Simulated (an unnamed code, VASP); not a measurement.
Si in VASP and in the unnamed code

```
Si
1.0
     0.00000    0.00000    3.81673
     3.30127   -3.30127   -1.90836
     6.60254    6.60254    0.00000
Si
8
Direct
  0.00000 0.00000 0.17884
  0.50000 0.00000 0.67884
  0.50000 0.00000 0.32116
  0.00000 0.00000 0.82116
  0.82116 0.64231 0.00000
  0.32116 0.64231 0.50000
  0.17884 0.35769 0.00000
  0.67884 0.35769 0.50000
```

Alike in both runs: task single point; functional LDA; k mesh 10 × 10 × 4; occupations gaussian, width 0.03 eV; no spin polarisation.

|  | VASP | unnamed code |
| --- | --- | --- |
| version | VASP 6.6.1 | unnamed code |
| potentials or method | VASP PAW LDA potentials, release 64 (Si) | scalar-relativistic, plane waves, PAW |
| plane-wave cutoff (eV) | 500 | 420 |
| valence electrons in the cell | 32 | 32 |

```csv
,VASP,unnamed code,unnamed code less VASP
gap on the k mesh at the Fermi level (eV),0.15,0.15,+0.005
least direct gap on the mesh (eV),0.26,0.26,+0.002
pressure (GPa),0.1,0.0,-0.04
"traceless stress, the component that is largest in VASP (GPa)",-0.06,-0.05,+0.014
```

LDA's correlation is that of Perdew and Zunger in VASP and of Perdew and Wang (1992) in the unnamed code.

Run times:

|  | VASP | unnamed code |
| --- | --- | --- |
| wall time | not given | 51 s |
| run on | 1 core | 1 thread |
| processor | virtual AMD Turin | Intel Xeon at 2.5 GHz (Skylake/Cascade Lake) |
| launch command | `mpirun -np 1 vasp_std > vasp.out` | `dft run input.yaml --threads 1 --pin off --max-ram 2560MiB --backend cpu --events-out ev --progress --plain --runs-dir out` |

Each run was timed once on a shared host, so it is rough. A run may also have computed things that aren't shown. The unnamed code was a development build. These times show the scale of the cost.
